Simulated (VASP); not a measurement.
CoSi: relaxation of cell and atoms with PBE

The system is CoSi.

```
Co Si
1.0
     4.43079    0.00000    0.00000
     0.00000    4.43079    0.00000
     0.00000    0.00000    4.43079
Co Si
4 4
Direct
  0.14503 0.14503 0.14503
  0.35497 0.85497 0.64503
  0.64503 0.35497 0.85497
  0.85497 0.64503 0.35497
  0.84317 0.84317 0.84317
  0.65683 0.15683 0.34317
  0.34317 0.65683 0.15683
  0.15683 0.34317 0.65683
```

```yaml
Program: VASP 6.6.1
Task: relaxation of cell and atoms
Functional: PBE
Potentials_or_basis: VASP PAW PBE potentials, release 64 (Co, Si)
Cutoff: 600 eV
k_mesh: 8 × 8 × 8
Occupations: gaussian, width 0.05 eV
Spin: no spin polarisation
Dipole_correction: no
Further_INCAR_settings: ALGO = Normal; EDIFF = 1e-06; IBRION = 2; EDIFFG = -0.01; NSW = 50; ISIF = 3
```

* Relaxed volume: 10.86 Å³/atom
* Relaxed cell: a = 4.430 Å, b = 4.430 Å, c = 4.430 Å, α = 90.00°, β = 90.00°, γ = 90.00°
* Space group after relaxing (to 0.1 Å): P2_13 (No. 198)
* Energy gained by relaxing: 0.0 meV/atom
* Ionic steps: 3
* Pressure after relaxing: 0.1 GPa
* Largest force after relaxing: 0.003 eV/Å
* Band gap on the k mesh: zero (bands 26 and 27 overlap by 0.21 eV)

Forces in eV/Å, atoms in the order of the input:
```
Co   0.002  0.002  0.002
Co  -0.002 -0.002  0.002
Co   0.002 -0.002 -0.002
Co  -0.002  0.002 -0.002
Si   0.002  0.002  0.002
Si  -0.002 -0.002  0.002
Si   0.002 -0.002 -0.002
Si  -0.002  0.002 -0.002
```

Final structure:
```
Co Si
1.0
     4.42956    0.00000    0.00000
     0.00000    4.42956    0.00000
     0.00000    0.00000    4.42956
Co Si
4 4
Cartesian
  0.6424 0.6424 0.6424
  1.5723 3.7871 2.8572
  2.8572 1.5723 3.7871
  3.7871 2.8572 1.5723
  3.7349 3.7349 3.7349
  2.9094 0.6947 1.5201
  1.5201 2.9094 0.6947
  0.6947 1.5201 2.9094
```

Levels at points of the mesh, in eV from the Fermi level:
| k point | band 24 | band 25 | band 26 | band 27 | band 28 | band 29 |
| --- | --- | --- | --- | --- | --- | --- |
| (0.00, 0.00, 0.00) | -0.77 | 0.00 | 0.00 | 0.00 | 2.50 | 2.50 |
| (0.50, 0.00, 0.00) | -0.64 | -0.48 | -0.48 | 1.01 | 1.01 | 1.49 |
| (0.50, 0.50, 0.00) | -0.99 | -0.03 | -0.03 | 0.59 | 0.59 | 2.01 |
| (0.50, 0.50, 0.50) | -1.21 | -0.22 | -0.22 | -0.22 | -0.22 | 5.42 |

Wall time 7.7 min on 1 thread of Intel Xeon 8259CL, with other jobs on the host, peak memory 0.29 GiB.

Caveat: the run has no spin polarisation. Spin polarisation is off, so any magnetic state and its effect on volume and gap are missing.
